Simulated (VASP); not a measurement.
# Ti14Sn (a cell with a defect) in VASP: settings compared

Ti14Sn (a cell with a defect) is run at these levels: PBEsol, PBE; tasks: single point.

Program: VASP 6.6.1. These are calculated values, not measurements. Logs are shortened: lines on timing, memory, paths and dates and some standing lists are left out, and cuts for length are marked.

## 1. The cell of the first run

The cell holds a defect, 15 atoms: a = 5.879 Å, b = 5.879 Å, c = 9.297 Å, α = 90.00°, β = 90.00°, γ = 120.00°.

## 2. Single point, PBEsol

Input file INCAR:

```
SYSTEM = Ti14Sn
PREC = Accurate
ENCUT = 400
EDIFF = 1E-6
ISMEAR = 1
SIGMA = 0.1
LREAL = .FALSE.
LASPH = .TRUE.
NELM = 120
ALGO = Normal
ISIF = 2
LWAVE = .FALSE.
LCHARG = .FALSE.
GGA = PS
NBANDS = 104
GGA_COMPAT = .FALSE.
```

Input file KPOINTS:

```
Automatic mesh
0
G
  4 4 2
  0 0 0
```

Input file POSCAR:

```
Ti14Sn
1.0
    5.8787149800      0.0000000600      0.0000000000
   -2.9393575400      5.0911164800      0.0000000000
    0.0000000000      0.0000000000      9.2970418700
Ti Sn
14 1
Direct
    0.1652206800      0.3342795000      0.1164685100
    0.3392986500      0.1593444900      0.8736556300
    0.1711436600      0.8345470600      0.1217246900
    0.3573170800      0.6693100500      0.3647070600
    0.1668787700      0.8232448600      0.6109058300
    0.3301754600      0.6644091600      0.8711392100
    0.6634585000      0.3259839400      0.1220040800
    0.8324581700      0.1408926900      0.3646855500
    0.6755078800      0.3306737000      0.6111217300
    0.8350028300      0.1686730600      0.8713861700
    0.6682287800      0.8298278600      0.1160464700
    0.8304111800      0.6653261200      0.3654591900
    0.6739558400      0.8253946300      0.6232950200
    0.8409939400      0.6566393200      0.8763659700
    0.1772816000      0.3226181700      0.6131435100
```

Potentials or basis: VASP PAW PBE potentials, release 64 (Ti_sv, Sn_d).

Run with:

```sh
$ cat potpaw_PBE.64/Ti_sv/POTCAR potpaw_PBE.64/Sn_d/POTCAR > POTCAR
$ mpirun -np 1 vasp_std > vasp.out
```

OUTCAR:

```text
SYSTEM = Ti14Sn
   PREC = Accurate
   ENCUT = 400
   EDIFF = 1E-6
   ISMEAR = 1
   LREAL = .FALSE.
   LASPH = .TRUE.
   NELM = 120
   ISIF = 2
   GGA = PS

 ion  position               nearest neighbor table
   1  0.165  0.334  0.116-  10 2.83   6 2.83   8 2.87   2 2.87   4 2.87
   2  0.339  0.159  0.874-   3 2.84   7 2.84   1 2.87   6 2.88  10 2.89  15 2.93
   3  0.171  0.835  0.122-  14 2.83   2 2.84  12 2.85   6 2.87   4 2.88   7 2.89
   4  0.357  0.669  0.365-   8 2.78  12 2.79  11 2.80   1 2.87   3 2.88   5 2.89  13 2.89  15 2.91

   5  0.167  0.823  0.611-  12 2.85   4 2.89   9 2.89  15 2.91  13 2.91  15 2.97
   6  0.330  0.664  0.871-   1 2.83  14 2.85  11 2.85   3 2.87   2 2.88  13 2.89  10 2.91  15 2.97
[... 10 lines left out ...]
  13  0.674  0.825  0.623-  12 2.89   8 2.89   6 2.89  10 2.89   4 2.89   5 2.91  14 2.91   9 2.92
                            15 2.94  15 2.94
  14  0.841  0.657  0.876-   3 2.83   7 2.84  11 2.84  10 2.85   6 2.85  13 2.91
  15  0.177  0.323  0.613-   8 2.90   9 2.91   5 2.91   4 2.91   2 2.93  13 2.94  13 2.94   6 2.97
                            10 2.97   9 2.97   5 2.97

  LATTYP: Found a hexagonal cell.
 ALAT       =     5.8787149800
 C/A-ratio  =     1.5814751866

  Lattice vectors:

 A1 = (   5.8787149800,   0.0000000600,   0.0000000000)
 A2 = (  -2.9393575400,   5.0911164800,   0.0000000000)
 A3 = (   0.0000000000,   0.0000000000,   9.2970418700)

Analysis of symmetry for initial positions (statically):
=====================================================================
 Subroutine PRICEL returns:
 Original cell was already a primitive cell.

 Routine SETGRP: Setting up the symmetry group for a
 hexagonal supercell.

 Subroutine GETGRP returns: Found  1 space group operations
 (whereof  1 operations were pure point group operations)
 out of a pool of 24 trial point group operations.

The static configuration has the point symmetry C_1 .

Analysis of symmetry for dynamics (positions and initial velocities):
=====================================================================
 Subroutine PRICEL returns:
 Original cell was already a primitive cell.

 Routine SETGRP: Setting up the symmetry group for a
 hexagonal supercell.

 Subroutine GETGRP returns: Found  1 space group operations
 (whereof  1 operations were pure point group operations)
 out of a pool of 24 trial point group operations.

The dynamic configuration has the point symmetry C_1 .

 Subroutine INISYM returns: Found  1 space group operations
 (whereof  1 operations are pure point group operations),
 and found     1 'primitive' translations

----------------------------------------------------------------------------------------

                                     Primitive cell

  volume of cell :     278.2532

  direct lattice vectors                    reciprocal lattice vectors
     5.878714980  0.000000060  0.000000000     0.170105201  0.098210286  0.000000000
    -2.939357540  5.091116480  0.000000000    -0.000000002  0.196420569  0.000000000
     0.000000000  0.000000000  9.297041870     0.000000000  0.000000000  0.107561095

  length of vectors
     5.878714980  5.878714975  9.297041870     0.196420569  0.196420569  0.107561095

  position of ions in fractional coordinates (direct lattice)
     0.165220680  0.334279500  0.116468510
     0.339298650  0.159344490  0.873655630
     0.171143660  0.834547060  0.121724690
     0.357317080  0.669310050  0.364707060
     0.166878770  0.823244860  0.610905830
     0.330175460  0.664409160  0.871139210
     0.663458500  0.325983940  0.122004080
     0.832458170  0.140892690  0.364685550
     0.675507880  0.330673700  0.611121730
     0.835002830  0.168673060  0.871386170
     0.668228780  0.829827860  0.116046470
     0.830411180  0.665326120  0.365459190
     0.673955840  0.825394630  0.623295020
     0.840993940  0.656639320  0.876365970
     0.177281600  0.322618170  0.613143510

  ion indices of the primitive-cell ions
   primitive index   ion index
                 1           1
                 2           2
                 3           3
                 4           4
                 5           5
                 6           6
                 7           7
                 8           8
                 9           9
                10          10
                11          11
                12          12
                13          13
                14          14
                15          15

----------------------------------------------------------------------------------------

 KPOINTS: Automatic mesh

Automatic generation of k-mesh.
 Grid dimensions read from file:
 generate k-points for:    4    4    2

 Generating k-lattice:

  Cartesian coordinates                     Fractional coordinates (reciprocal lattice)
     0.042526300  0.024552571  0.000000000     0.250000000  0.000000000  0.000000000
    -0.000000001  0.049105142  0.000000000     0.000000000  0.250000000  0.000000000
     0.000000000  0.000000000  0.053780547     0.000000000  0.000000000  0.500000000

  Length of vectors
     0.049105142  0.049105142  0.053780547

  Shift w.r.t. Gamma in fractional coordinates (k-lattice)
     0.000000000  0.000000000  0.000000000

 Subroutine IBZKPT returns following result:
 ===========================================

 Found     20 irreducible k-points:

 Following reciprocal coordinates:
            Coordinates               Weight
  0.000000  0.000000  0.000000      1.000000
  0.250000  0.000000  0.000000      2.000000
  0.000000  0.250000  0.000000      2.000000
 -0.250000  0.250000  0.000000      2.000000
  0.500000  0.000000  0.000000      1.000000
  0.000000  0.500000  0.000000      1.000000
[... 12 lines left out ...]
 -0.250000  0.500000  0.500000      2.000000
  0.500000  0.250000  0.500000      2.000000
   k-points           NKPTS =     20   k-points in BZ     NKDIM =     20   number of bands    NBANDS=    104
   number of dos      NEDOS =    301   number of ions     NIONS =     15
   total plane-waves  NPLWV = 102400
   dimension x,y,z NGX =    40 NGY =   40 NGZ =   64
   dimension x,y,z NGXF=    80 NGYF=   80 NGZF=  128
   ions per type =              14   1
   NGX,Y,Z   is equivalent  to a cutoff of  11.31, 11.31, 11.44 a.u.
   NGXF,Y,Z  is equivalent  to a cutoff of  22.62, 22.62, 22.89 a.u.
 SYSTEM =  Ti14Sn
   PREC   = accura    normal or accurate (medium, high low for compatibility)
   ISTART =      0    job   : 0-new  1-cont  2-samecut
   ICHARG =      2    charge: 1-file 2-atom 10-const
   ISPIN  =      1    spin polarized calculation?
   LNONCOLLINEAR =      F non collinear calculations
   LSORBIT =      F    spin-orbit coupling
   LASPH  =      T    aspherical Exc in radial PAW
   ENCUT  =  400.0 eV  29.40 Ry    5.42 a.u.   9.59  9.59 15.16*2*pi/ulx,y,z
   NELM   =    120;   NELMIN=  2; NELMDL= -5     # of ELM steps
   EDIFF  = 0.1E-05   stopping-criterion for ELM
   LREAL  =      F    real-space projection
   EDIFFG = 0.1E-04   stopping-criterion for IOM
   NSW    =      0    number of steps for IOM
   IBRION =     -1    ionic relax: 0-MD 1-quasi-New 2-CG
   NFREE  =      0    steps in history (QN), initial steepest desc. (CG)
   ISIF   =      2    stress and relaxation
   ISYM   =      2    0-nonsym 1-usesym 2-fastsym
   POTIM  = 0.5000    time-step for ionic-motion
   TEBEG  =    0.0;   TEEND  =   0.0 temperature during run
   PSTRESS=    0.0 pullay stress
   NELECT =     182.0000    total number of electrons
   NUPDOWN=      -1.0000    fix difference up-down
   EMIN   =  10.00;   EMAX   =-10.00  energy-range for DOS
   EFERMI =   0.00;   METHOD = LEGACY
   ISMEAR =     1;   SIGMA  =   0.10  broadening in eV -4-tet -1-fermi 0-gaus
   EFERMI_NEDOS =   21; number of points for ismear=-14 and -15
   IALGO  =     38    algorithm
   IMIX   =      4    mixing-type and parameters
     AMIX     =   0.40;   BMIX     =  1.00
     AMIX_MAG =   1.60;   BMIX_MAG =  1.00
  volume/ion in A,a.u.               =      18.55       125.18
  Fermi-wavevector in a.u.,A,eV,Ry     =   1.421080  2.685452 27.476538  2.019469
  Thomas-Fermi vector in A             =   2.541928
   LORBIT       =      0    0 simple, 1 ext, 2 COOP (PROOUT), +10 PAW based schemes
   GGA     = PS    functional components
   LHFCALC =     F    Hartree Fock is set to
   AEXX    =    0.0000 exact exchange contribution
   IVDW    =     0    specifies the selected vdW correction
   LEPSILON=     F    determine dielectric tensor
   LRPA    =     F    only Hartree local field effects (RPA)
 non-spin polarized calculation
 Methfessel and Paxton  Order N= 1 SIGMA  =   0.10
  energy-cutoff  :      400.00
  volume of cell :      278.25
 maximum number of plane-waves:      5107
 NGX is ok and might be reduce to    40
   NGX = 19   NGY = 19   NGZ = 31

 number of electron     181.9999995 magnetization

 Free energy of the ion-electron system (eV)
  ---------------------------------------------------
  ext. energy  EPLUGINS =         0.00000000
  ---------------------------------------------------
  free energy    TOTEN  =      -119.65848934 eV

  energy without entropy =     -119.66138365  energy(sigma->0) =     -119.65945411

 E-fermi :   7.7432     XC(G=0): -11.3377

 val. band max:        7.7410027580   @ k =  -0.2500   0.5000   0.0000
 cond. band min:       7.7447686734   @ k =   0.2500   0.2500   0.5000
 fundamental gap:      0.0037659154
 Fermi energy:         7.7431866550

 k-point     1 :       0.0000    0.0000    0.0000
  band No.  band energies     occupation
      1     -48.8192      2.00000
      2     -48.7809      2.00000
      3     -48.7590      2.00000
      4     -48.7379      2.00000
      5     -48.7106      2.00000
      6     -48.6971      2.00000
[... 2109 lines left out ...]
    102       8.4884     -0.00000
    103       8.5805     -0.00000
 [bands above 103 left out]

------------------------ aborting loop because EDIFF is reached ----------------------------------------

  FORCE on cell =-STRESS in cart. coord.  units (eV):
  Direction    XX          YY          ZZ          XY          YZ          ZX
  --------------------------------------------------------------------------------------
  -------------------------------------------------------------------------------------
  Total      -10.0384108     -9.7700285    -11.6244535      0.2004848     -0.1743527      0.4180738
  in kB      -57.8009959    -56.2556548    -66.9334019      1.1543879     -1.0039201      2.4072617
  external PRESSURE =     -60.3300175 kB  Pullay stress =       0.0000000 kB

 VOLUME and BASIS-vectors are now :
 -----------------------------------------------------------------------------
  energy-cutoff  :      400.00
  volume of cell :      278.25
      direct lattice vectors                 reciprocal lattice vectors
     5.878714980  0.000000060  0.000000000     0.170105201  0.098210286  0.000000000
    -2.939357540  5.091116480  0.000000000    -0.000000002  0.196420569  0.000000000
     0.000000000  0.000000000  9.297041870     0.000000000  0.000000000  0.107561095

 POSITION                                       TOTAL-FORCE (eV/Angst)
 -----------------------------------------------------------------------------------
     -0.01128      1.70186      1.08281        -0.037241      0.022247     -0.052524
      1.52627      0.81124      8.12241         0.011051     -0.004400      0.017667
     -1.44693      4.24878      1.13168         0.007473     -0.037883     -0.065916
      0.13322      3.40754      3.39070         0.048979      0.014575      0.001338
     -1.43878      4.19124      5.67962        -0.017812     -0.036890      0.029574
     -0.01193      3.38258      8.09902        -0.017566      0.005772      0.019685
      2.94210      1.65962      1.13428         0.034804      0.014143     -0.065089
      4.47965      0.71730      3.39050         0.008019     -0.053146      0.002682
      2.99915      1.68350      5.68162         0.025857      0.036083      0.034334
      4.41295      0.85873      8.10131        -0.014479      0.012641      0.016148
      1.48917      4.22475      1.07889        -0.004541      0.004047      0.015065
      2.92612      3.38725      3.39769        -0.044426      0.025397      0.000294
      1.53586      4.20218      5.79480         0.006856     -0.006409     -0.022488
      3.01387      3.34303      8.14761         0.023156     -0.012103      0.020757
      0.09390      1.64249      5.70042        -0.030131      0.015926      0.048475
 -----------------------------------------------------------------------------------
    total drift:                               -0.001359      0.000496      0.001448

  FREE ENERGIE OF THE ION-ELECTRON SYSTEM (eV)
  ---------------------------------------------------
  free  energy   TOTEN  =      -119.6584893355 eV

  energy  without entropy=     -119.6613836511  energy(sigma->0) =     -119.65945411
```

Run time: 16 min. Hardware: 1 thread of Intel Xeon Platinum 8375C at 2.90GHz (Ice Lake), shared host; peak memory 0.47 GiB.

Results:

* Free energy: -119.6585 eV
* Pressure: -6.0 GPa
* Largest force: 0.076 eV/Å
* Band gap on the k mesh: zero (band 91 reaches 8.22 eV, above the bottom of band 92 at 7.61 eV)

Forces in eV/Å, atoms in the order of the input:
```
Ti  -0.037  0.022 -0.053
Ti   0.011 -0.004  0.018
Ti   0.007 -0.038 -0.066
Ti   0.049  0.015  0.001
Ti  -0.018 -0.037  0.030
Ti  -0.018  0.006  0.020
Ti   0.035  0.014 -0.065
Ti   0.008 -0.053  0.003
Ti   0.026  0.036  0.034
Ti  -0.014  0.013  0.016
Ti  -0.005  0.004  0.015
Ti  -0.044  0.025  0.000
Ti   0.007 -0.006 -0.022
Ti   0.023 -0.012  0.021
Sn  -0.030  0.016  0.048
```

Caveat: the PAW data sets were made with another functional, which shifts forces and pressure a little; spin-orbit coupling is left out, which moves the levels of the heavy elements.

(Part 1 of 2 ends here.)
